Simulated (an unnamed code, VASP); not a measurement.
## Two plane-wave programs on Co

```
Co
1.0
     2.48736    0.00000    0.00000
    -1.24368    2.15412    0.00000
     0.00000    0.00000    4.06329
Co
2
Direct
  0.66667 0.33333 0.25986
  0.33333 0.66667 0.74014
```

Alike in both runs: task single point; functional LDA; k mesh 12 × 12 × 12; occupations fermi-dirac, width 0.08 eV; collinear spin.

|  | VASP | unnamed code |
| --- | --- | --- |
| version | VASP 6.6.1 | unnamed code |
| potentials or method | VASP PAW LDA potentials, release 64 (Co) | PAW with the unnamed code's default frozen-core files, scalar-relativistic |
| plane-wave cutoff (eV) | 520 | 420 |
| valence electrons in the cell | 18 | 34 |

|  | VASP | unnamed code | unnamed code less VASP |
| --- | --- | --- | --- |
| net moment per atom (μB) | 1.54 | 1.59 | +0.044 |
| size of the moment on the site where the two differ most (μB) | 1.54 | 1.64 | +0.091 |

LDA's correlation is that of Perdew and Zunger in VASP and of Perdew and Wang (1992) in the unnamed code. Site moments also hang on the region over which each program counts them. VASP's potentials hold 18 valence electrons a cell and the unnamed code's 34, so a difference there can come from the potentials and not from the codes.

Time and hardware:

|  | VASP | unnamed code |
| --- | --- | --- |
| wall time | not given | 12 min |
| run on | 1 core | 2 threads |
| processor | AMD EPYC (Zen 3) | Arm Neoverse V1 |
| launch command | `mpirun -np 1 vasp_std > vasp.out` | `dft run input.yaml --threads 2 --pin off --max-ram 5120MiB --backend cpu --events-out ev --progress --plain --runs-dir out` |

Each run was timed once on a host shared with other jobs, which can slow it. A time includes anything else that the run computed. The unnamed code was a development build. These times show the scale of the cost.
